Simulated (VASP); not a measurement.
Crystal: BaB2.

```
Ba B
1.0
     4.03801    0.00000    0.00000
    -2.01901    3.49702    0.00000
     0.00000    0.00000    4.37221
Ba B
1 2
Cartesian
  0.0000 0.0000 0.0000
  0.0000 2.3313 2.1861
  2.0190 1.1657 2.1861
```

- Program: VASP 6.6.1
- Task: relaxation of cell and atoms
- Functional: PBE
- Potentials or basis: VASP PAW PBE potentials, release 64 (Ba_sv, B)
- Cutoff: 600 eV
- k mesh: 10 × 10 × 8
- Occupations: gaussian, width 0.05 eV
- Spin: no spin polarisation

At the start: pressure -10.0 GPa; volume 20.58 Å³/atom.

Problem. Where does the relaxation end?

Solution. Over 10 steps the energy falls by 519.9 meV/atom and the volume is 15.61 Å³/atom (-24.2 %); space group P6/mmm (No. 191, to 0.1 Å) before and after.

Step by step:
```
step  energy change (eV)  largest force (eV/Å)  pressure (GPa)  volume (Å³)
   1              0.0000                0.0000          -10.03        61.74
   2             -1.1226                0.0000           -3.18        50.63
   3             -1.3581                0.0000            4.30        45.65
   4             -1.3670                0.0000            7.30        44.18
   5             -1.5557                0.0000            1.38        46.11
   6             -1.5557                0.0000            1.44        46.09
   7             -1.5594                0.0000           -0.43        47.01
   8             -1.5596                0.0000           -0.06        46.82
   9             -1.5596                0.0000           -0.09        46.84
  10             -1.5597                0.0000           -0.05        46.82
```

Final structure:
```
Ba B
1.0
     3.30621    0.00000    0.00000
    -1.65311    2.86326    0.00000
     0.00000    0.00000    4.94578
Ba B
1 2
Cartesian
  0.0000 0.0000 0.0000
  0.0000 1.9088 2.4729
  1.6531 0.9544 2.4729
```

Caveat: the volume moved by over 15 % at a fixed basis, so the end points are rough.

Run time: the PBE cell relaxation behind this (3 atoms in its input) took 3.1 min of wall time on one MPI rank of Intel Xeon Platinum 8488C (Sapphire Rapids). The command was `mpirun -np 1 vasp_std > vasp.out`. The host was shared, so the time is rough.
